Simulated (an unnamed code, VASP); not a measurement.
**Two plane-wave programs on BN**

INCAR

```
SYSTEM = BN
PREC = Accurate
ENCUT = 520
EDIFF = 1E-6
ISMEAR = 0
SIGMA = 0.02
LREAL = .False.
LASPH = .True.
NELM = 120
ALGO = Normal
ISIF = 2
LWAVE = .False.
LCHARG = .True.
LDIPOL = .True.
IDIPOL = 3
DIPOL = 0.5 0.5 0.500
GGA = PE
IVDW = 12
LELF = .True.
LVHAR = .True.
LVACPOTAV = .True.
NBANDS = 11
GGA_COMPAT = .False.
NELMDL = -8
```

The input KPOINTS:

```
regular mesh
0
Gamma
  12 12 1
  0 0 0
```

Contents of POSCAR:

```
BN
1.0
    2.3200000000      0.0000000000      0.0000000000
   -1.1600000000      2.0091789368      0.0000000000
    0.0000000000      0.0000000000     28.0000000000
B N
1 1
Direct
    0.3333333333      0.6666666667      0.5178571429
    0.6666666667      0.3333333333      0.4821428571
```

Input for the unnamed code:

```yaml
crystal:
  lattice:
    - [2.32, 0.0, 0.0]
    - [-1.16, 2.0091789368, 0.0]
    - [0.0, 0.0, 28.0]
  atoms:
    - { symbol: B, position: [0.3333333333, 0.6666666667, 0.5178571429] }
    - { symbol: "N", position: [0.6666666667, 0.3333333333, 0.4821428571] }
  periodic: [true, true, false]
basis:
  ecutwfc: 420
kpoints:
  mp_grid: { grid: [12, 12, 1] }
hamiltonian:
  xc: pbe
  pseudopotentials: { kind: paw, paw: { folder: soft_1 } }
  dispersion: d3bj
scf:
  occupations: { method: gaussian, width: 0.02 }
output:
  forces: true
  stress: true
  eigenvalues: true
```

Alike in both runs: task single point; functional PBE; dispersion D3(BJ); k mesh 12 × 12 × 1; occupations gaussian, width 0.02 eV; no spin polarisation.

|  | VASP | unnamed code |
| --- | --- | --- |
| version | VASP 6.6.1 | unnamed code |
| potentials or method | VASP PAW PBE potentials, release 64 (B, N), cutoff 520 eV | scalar-relativistic, plane waves, PAW |
| valence electrons in the cell | 8 | 8 |

The unnamed code gave:

* gap on the k mesh at the Fermi level (eV): none
* rms of the force components (eV/Å): 3.456
* work function, face that differs most (eV): 4.98

Problem. What did VASP give for the same quantities?

Solution. gap on the k mesh at the Fermi level (eV): none; rms of the force components (eV/Å): 3.453; work function, face that differs most (eV): 4.97.

Atom by atom the forces differ by 0.003 eV/Å (rms over components). A gap of «none» marks a metal or a gap that the smearing closes.

How long it took:

|  | unnamed code | VASP |
| --- | --- | --- |
| wall time | 3.9 s | not given |
| run on | 1 thread | 1 core |
| processor | Arm Neoverse V2 | AMD EPYC 7R13 (Zen 3) |
| launch command | `dft run input.yaml --threads 1 --pin off --max-ram 3072MiB --backend cpu --events-out ev --progress --plain --runs-dir out` | `mpirun -np 1 vasp_std > vasp.out` |

Each time is that of a single run on a host shared with other jobs, which can slow it. A run may also have computed things that aren't shown. The unnamed code was a development build. These times show the scale of the cost.
